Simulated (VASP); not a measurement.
A run of VASP 6.6.1 is set up as follows.

Contents of INCAR:

```
SYSTEM = MoS2
PREC = Accurate ; ENCUT = 400
EDIFF = 1E-6 ; ISMEAR = 0
SIGMA = 0.04 ; LREAL = .False.
LASPH = .True. ; NELM = 120
ALGO = Normal ; ISIF = 2
LWAVE = .False. ; LCHARG = .False.
LDIPOL = .True. ; IDIPOL = 3
DIPOL = 0.5 0.5 0.365 ; GGA = PS
IVDW = 12 ; NBANDS = 20
GGA_COMPAT = .False. ; NELMDL = -8
```

File KPOINTS:

```
regular mesh
0
Gamma
  12 12 1
  0 0 0
```

File POSCAR:

```
MoS2
1.0
    3.1736134472      0.0000000000      0.0000000000
   -1.5868067236      2.7484298671      0.0000000000
    0.0000000000      0.0000000000     25.9000000000
S Mo
2 1
Direct
    0.6666666667      0.3333333333      0.3054971940
    0.6666666667      0.3333333333      0.4244756395
    0.3333333333      0.6666666667      0.3651056646
```

Potentials or basis: VASP PAW PBE potentials, release 64 (S, Mo_sv).

Command:

```console
$ cat potpaw_PBE.64/S/POTCAR potpaw_PBE.64/Mo_sv/POTCAR > POTCAR
$ mpirun -np 1 vasp_std > vasp.out
```

(1) What does it give for the dispersion energy per atom?

(2) Estimate the band gap on the k mesh.

Answers

(1) -0.242 eV.

(2) 1.58 eV (least direct gap 1.68 eV).

Run time: the PBEsol+D3(BJ) single point behind this (3 atoms in its input) took 2 min of wall time on one MPI rank of Intel Xeon (Emerald Rapids). The host was shared with other jobs.
